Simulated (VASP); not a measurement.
# CoO (I4/mmm) in VASP: further runs, part 2 of 2

VASP 6.6.1. Earlier steps stand in the parts before.

### Step 3. Single point, PBEsol+U, collinear spin, antiferromagnetic start

Contents of INCAR:

```
ALGO = Normal
EDIFF = 1E-6
ENCUT = 600
GGA = PS
GGA_COMPAT = False
ISIF = 2
ISMEAR = 0
ISPIN = 2
LASPH = True
LCHARG = False
LDAU = True
LDAUJ = 0 0
LDAUL = 2 -1
LDAUPRINT = 1
LDAUTYPE = 2
LDAUU = 7 0
LMAXMIX = 4
LORBIT = 11
LREAL = False
LWAVE = False
MAGMOM = 2.88 -2.91 0.07 0.04
NBANDS = 27
NELM = 200
PREC = Accurate
SIGMA = 0.05
```

Contents of KPOINTS:

```
k-points
0
Gamma
  8 8 8
```

Contents of POSCAR:

```
CoO
1.0
    0.0000000000      3.0160008800      0.0000000000
    3.0160008800      0.0000000000      0.0000000000
    3.0160008800      3.0160008800     -4.2145007200
Co O
2 2
Direct
    0.0000000000      0.0000000000      0.0000000000
    0.0000000000      0.0000000000      0.5000000000
    0.5000000000      0.5000000000      0.5000000000
    0.5000000000      0.5000000000      0.0000000000
```

Potentials or basis: VASP PAW PBE potentials, release 64 (Co, O).

Command:

```bash
$ cat potpaw_PBE.64/Co/POTCAR potpaw_PBE.64/O/POTCAR > POTCAR
$ mpirun -np 1 vasp_std > vasp.out
```

OUTCAR:

```text
EDIFF = 1E-6
   ENCUT = 600
   GGA = PS
   ISIF = 2
   ISMEAR = 0
   ISPIN = 2
   LASPH = True
   LORBIT = 11
   LREAL = False
   NELM = 200
   PREC = Accurate

 ion  position               nearest neighbor table
   1  0.000  0.000  0.000-   3 2.11   3 2.11   4 2.13   4 2.13   4 2.13   4 2.13   2 3.00   2 3.00
                             2 3.00   2 3.00   2 3.00   2 3.00   2 3.00   2 3.00
   2  0.000  0.000  0.500-   4 2.11   4 2.11   3 2.13   3 2.13   3 2.13   3 2.13   1 3.00   1 3.00
                             1 3.00   1 3.00   1 3.00   1 3.00   1 3.00   1 3.00
   3  0.500  0.500  0.500-   1 2.11   1 2.11   2 2.13   2 2.13   2 2.13   2 2.13
   4  0.500  0.500  0.000-   2 2.11   2 2.11   1 2.13   1 2.13   1 2.13   1 2.13

  LATTYP: Found a simple tetragonal cell.
 ALAT       =     3.0160008800
 C/A-ratio  =     1.3973804676

  Lattice vectors:

 A1 = (   0.0000000000,   3.0160008800,   0.0000000000)
 A2 = (   3.0160008800,   0.0000000000,   0.0000000000)
 A3 = (   0.0000000000,   0.0000000000,  -4.2145007200)

Analysis of symmetry for initial positions (statically):
=====================================================================
 Subroutine PRICEL returns following result:

  LATTYP: Found a body centered tetragonal cell.
 ALAT       =     3.0160008800
 C/A-ratio  =     1.3973804676

  Lattice vectors:

 A1 = (  -1.5080004400,   1.5080004400,   2.1072503600)
 A2 = (   1.5080004400,  -1.5080004400,   2.1072503600)
 A3 = (   1.5080004400,   1.5080004400,  -2.1072503600)

   2 primitive cells build up your supercell.

 Routine SETGRP: Setting up the symmetry group for a
 simple tetragonal supercell.

[... 255 lines left out ...]
  o =  1.0344  v =  0.0000  0.0000  0.0000  0.0000  0.0000  0.0000  0.0000 -1.0000  0.0000 -0.0000      0.0000  0.0000  0.0000  0.0000  0.0000  0.0000  0.0000  0.0000  0.0000  0.0000

 number of electron      30.0000011 magnetization      -0.0000110

 Free energy of the ion-electron system (eV)
  ---------------------------------------------------
  ext. energy  EPLUGINS =         0.00000000
  ---------------------------------------------------
  free energy    TOTEN  =       -24.10198928 eV

  energy without entropy =      -24.10198928  energy(sigma->0) =      -24.10198928

 E-fermi :   7.2619     XC(G=0): -12.6342

 val. band max:        7.0106919402   @ k =   0.5000   0.0000   0.0000
 cond. band min:       9.0288852896   @ k =   0.0000   0.0000   0.0000
 fundamental gap:      2.0181933494
 Fermi energy:         7.2618551884

 spin component 1

 k-point     1 :       0.0000    0.0000    0.0000
  band No.  band energies     occupation
      1     -11.7727      1.00000
      2     -10.4645      1.00000
      3      -0.2022      1.00000
      4       0.2467      1.00000
      5       1.5519      1.00000
      6       1.6086      1.00000
[... 1433 lines left out ...]
     26      24.0191      0.00000
     27      25.0267      0.00000

 [... further k-points ...]

------------------------ aborting loop because EDIFF is reached ----------------------------------------

  FORCE on cell =-STRESS in cart. coord.  units (eV):
  Direction    XX          YY          ZZ          XY          YZ          ZX
  --------------------------------------------------------------------------------------
  -------------------------------------------------------------------------------------
  Total       -2.1297074     -2.1297074      1.1817561      0.0000000     -0.0000000      0.0000000
  in kB      -89.0064465    -89.0064465     49.3889005      0.0000000     -0.0000000      0.0000000
  external PRESSURE =     -42.8746642 kB  Pullay stress =       0.0000000 kB

 VOLUME and BASIS-vectors are now :
 -----------------------------------------------------------------------------
  energy-cutoff  :      600.00
  volume of cell :       38.34
      direct lattice vectors                 reciprocal lattice vectors
     0.000000000  3.016000880  0.000000000     0.000000000  0.331564890  0.237276030
     3.016000880  0.000000000  0.000000000     0.331564890  0.000000000  0.237276030
     3.016000880  3.016000880 -4.214500720     0.000000000  0.000000000 -0.237276030

 POSITION                                       TOTAL-FORCE (eV/Angst)
 -----------------------------------------------------------------------------------
      0.00000      0.00000      0.00000         0.000000      0.000000      0.000000
      1.50800      1.50800     -2.10725         0.000000      0.000000      0.000000
      3.01600      3.01600     -2.10725         0.000000      0.000000      0.000000
      1.50800      1.50800      0.00000        -0.000000     -0.000000      0.000000
 -----------------------------------------------------------------------------------
    total drift:                               -0.000000      0.000000      0.000000

  FREE ENERGIE OF THE ION-ELECTRON SYSTEM (eV)
  ---------------------------------------------------
  free  energy   TOTEN  =       -24.1019892784 eV

  energy  without entropy=      -24.1019892784  energy(sigma->0) =      -24.10198928

 total charge

# of ion       s       p       d       tot
------------------------------------------
    1        0.313   0.386   7.166   7.865
    2        0.313   0.386   7.166   7.865
    3        1.539   3.464   0.000   5.003
    4        1.539   3.464   0.000   5.003
--------------------------------------------------
tot          3.704   7.700  14.332  25.736

 magnetization (x)

# of ion       s       p       d       tot
------------------------------------------
    1        0.023   0.021   2.819   2.864
    2       -0.023  -0.021  -2.819  -2.864
    3       -0.006  -0.063   0.000  -0.069
    4        0.006   0.063   0.000   0.069
--------------------------------------------------
tot          0.000   0.000  -0.000  -0.000
```

OSZICAR:

```text
N       E                     dE             d eps       ncg     rms          rms(c)
DAV:   1     0.266571008705E+03    0.26657E+03   -0.14676E+04  8268   0.150E+03
DAV:   2     0.702830729314E+01   -0.25954E+03   -0.23126E+03  8350   0.339E+02
DAV:   3    -0.222954962224E+02   -0.29324E+02   -0.28118E+02  9115   0.127E+02
DAV:   4    -0.229606047902E+02   -0.66511E+00   -0.66221E+00  8841   0.192E+01
DAV:   5    -0.229781473291E+02   -0.17543E-01   -0.17539E-01 10986   0.297E+00    0.234E+01
DAV:   6    -0.210699741191E+02    0.19082E+01   -0.27242E+01 10534   0.973E+01    0.279E+01
DAV:   7    -0.226319980557E+02   -0.15620E+01   -0.75311E+00  8492   0.414E+01    0.141E+01
DAV:   8    -0.236086205679E+02   -0.97662E+00   -0.12144E+00  9041   0.137E+01    0.905E+00
DAV:   9    -0.240625049826E+02   -0.45388E+00   -0.35981E-01  9413   0.970E+00    0.134E+00
DAV:  10    -0.240961423641E+02   -0.33637E-01   -0.15582E-01  8940   0.392E+00    0.484E-01
DAV:  11    -0.241003131128E+02   -0.41707E-02   -0.13744E-02  9410   0.113E+00    0.252E-01
DAV:  12    -0.241016504724E+02   -0.13374E-02   -0.11310E-03  9575   0.467E-01    0.124E-01
DAV:  13    -0.241019162345E+02   -0.26576E-03   -0.38207E-04  9652   0.179E-01    0.673E-02
DAV:  14    -0.241019841409E+02   -0.67906E-04   -0.82185E-05 10428   0.116E-01    0.143E-02
DAV:  15    -0.241019893219E+02   -0.51810E-05   -0.25879E-05  9669   0.418E-02    0.539E-03
DAV:  16    -0.241019892784E+02    0.43453E-07   -0.13677E-06  6096   0.126E-02
   1 F= -.24101989E+02 E0= -.24101989E+02  d E =-.121084E-14  mag=    -0.0000
```

It took 4.1 min on 1 thread of Oxide Virtual Turin-like, shared host; peak memory 0.25 GiB.

What came out:

* Free energy: -24.1020 eV
* Pressure: -4.3 GPa
* Band gap on the k mesh: 2.02 eV
* Net moment: 0.00 μB per cell
* Site moments: Co +2.86, -2.86; O -0.07, +0.07 μB
* Valence electrons inside the program's atomic spheres: Co 7.87; O 5.00

Eigenvalues of the final occupation matrices:
```
    site  spin  trace               eigenvalues
site 1 d     1   5.01  0.98 0.98 0.98 1.03 1.03
site 1 d     2   2.18  0.03 0.09 0.11 0.98 0.98
site 2 d     1   2.18  0.03 0.09 0.11 0.98 0.98
site 2 d     2   5.01  0.98 0.98 0.98 1.03 1.03
```

Caveat: the stress differs along the axes, from -9 to 5 GPa; the PAW data sets were made with another functional, which shifts forces and pressure a little. A k mesh can miss the band edges.
